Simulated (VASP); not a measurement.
Set up this calculation in VASP 6.6.1, as the native input.

```yaml
Task: single point
Functional: r2SCAN0
Potentials_or_basis: VASP PAW PBE potentials, release 64 (Ge_d)
Cutoff: 520 eV
k_mesh: 6 × 6 × 6
Occupations: fermi-dirac, width 0.05 eV
Spin: no spin polarisation
Dipole_correction: no
Grid_for_exact_exchange_PRECFOCK: Normal
Further_INCAR_settings: ALGO = Normal; EDIFF = 1e-07; NBANDS = 13
Share_of_exact_exchange: 0.25
```

The system is Ge.

```xyz
1
Lattice="-0.0282 2.1020 2.1135 2.0716 -0.0326 2.1178 2.0430 2.0777 -0.0039" Properties=species:S:1:pos:R:3 pbc="T T T"
Ge    0.0000    0.0000    0.0000
```

These files were run (other wordings do the same):

POSCAR

```
Ge
1.0
   -0.0282083000      2.1019966500      2.1134578200
    2.0716247400     -0.0325513900      2.1178009100
    2.0429605600      2.0776755600     -0.0038872100
Ge
1
Direct
    0.0000000000      0.0000000000      0.0000000000
```

INCAR.step1

```
PREC = Accurate
ENCUT = 520
EDIFF = 1E-5
ISMEAR = -1
SIGMA = 0.05
LREAL = False
LASPH = True
NELM = 60
ALGO = Normal
ISIF = 2
LWAVE = True
LCHARG = False
NBANDS = 13
GGA = PE
```

INCAR.step2

```
PREC = Accurate
ENCUT = 520
EDIFF = 1E-7
ISMEAR = -1
SIGMA = 0.05
LREAL = False
LASPH = True
NELM = 60
ALGO = Normal
ISIF = 2
LWAVE = False
LCHARG = False
METAGGA = R2SCAN
LHFCALC = True
AEXX = 0.25
LMIXTAU = True
PRECFOCK = Normal
NBANDS = 13
ISTART = 1
```

KPOINTS

```
Automatic mesh
0
Gamma
  6 6 6
```

Potentials or basis: VASP PAW PBE potentials, release 64 (Ge_d).

Command:

```bash
$ cat potpaw_PBE.64/Ge_d/POTCAR > POTCAR
$ cp INCAR.step1 INCAR
$ mpirun -np 1 vasp_std > vasp.out
$ cp INCAR.step2 INCAR
$ mpirun -np 1 vasp_std > vasp.out
```

Results of the run:

```yaml
Pressure: 3.0 GPa
Band_gap_on_the_k_mesh: zero (bands 7 and 8 overlap by 13.83 eV)
```

Caveat: the k points lie up to 0.44 Å⁻¹ apart, too coarse for converged energies and pressures of a metal; the PAW data sets were made with another functional, which shifts forces and pressure a little.

Run time: 3 h on 1 thread of Intel(R) Xeon(R) Platinum 8488C (Sapphire Rapids), with other jobs on the host, peak memory 0.18 GiB.
